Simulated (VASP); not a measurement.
Here is a VASP 6.6.1 calculation.

Contents of INCAR:

```
SYSTEM = InSb
PREC = Accurate
ENCUT = 450
EDIFF = 1E-7
ISMEAR = 0
SIGMA = 0.1
LREAL = .False.
LASPH = .True.
NELM = 120
ALGO = Normal
ISIF = 2
LWAVE = .False.
LCHARG = .False.
GGA = PS
IBRION = 2
NSW = 60
EDIFFG = -0.002
GGA_COMPAT = .False.
NELMIN = 4
```

Contents of KPOINTS:

```
regular mesh
0
Gamma
  9 9 9
  0 0 0
```

Contents of POSCAR:

```
InSb
1.0
    0.0543330852      3.2980182705      3.2980182705
    3.2980182705      0.0543330852      3.2980182705
    3.2980182705      3.2980182705      0.0543330852
In Sb
1 1
Direct
    0.0000000000      0.0000000000      0.0000000000
    0.2500000000      0.2500000000      0.2500000000
```

Potentials or basis: VASP PAW PBE potentials, release 64 (In_d, Sb).

Command:

```bash
$ cat potpaw_PBE.64/In_d/POTCAR potpaw_PBE.64/Sb/POTCAR > POTCAR
$ mpirun -np 1 vasp_std > vasp.out
```

What does it give for the band gap on the k mesh?

Zero (filled and empty bands touch).

Predict the energy gained by relaxing.

1.4 meV/atom.

Stress tensor (GPa, compression positive):
```
-0.38 -0.46 -0.46
-0.46 -0.38 -0.46
-0.46 -0.46 -0.38
```

Caveat: the cell differs from its parent crystal (strained cell); semilocal functionals underestimate gaps, and a narrow one can read as zero; the PAW data sets were made with another functional, which shifts forces and pressure a little; spin-orbit coupling is left out, which moves the levels of the heavy elements.

Timing: the PBEsol relaxation behind this (2 atoms in its input) took 4 min on one MPI rank of AMD EPYC 7R43 (Zen 3). The host was shared with other jobs, which can slow a run.
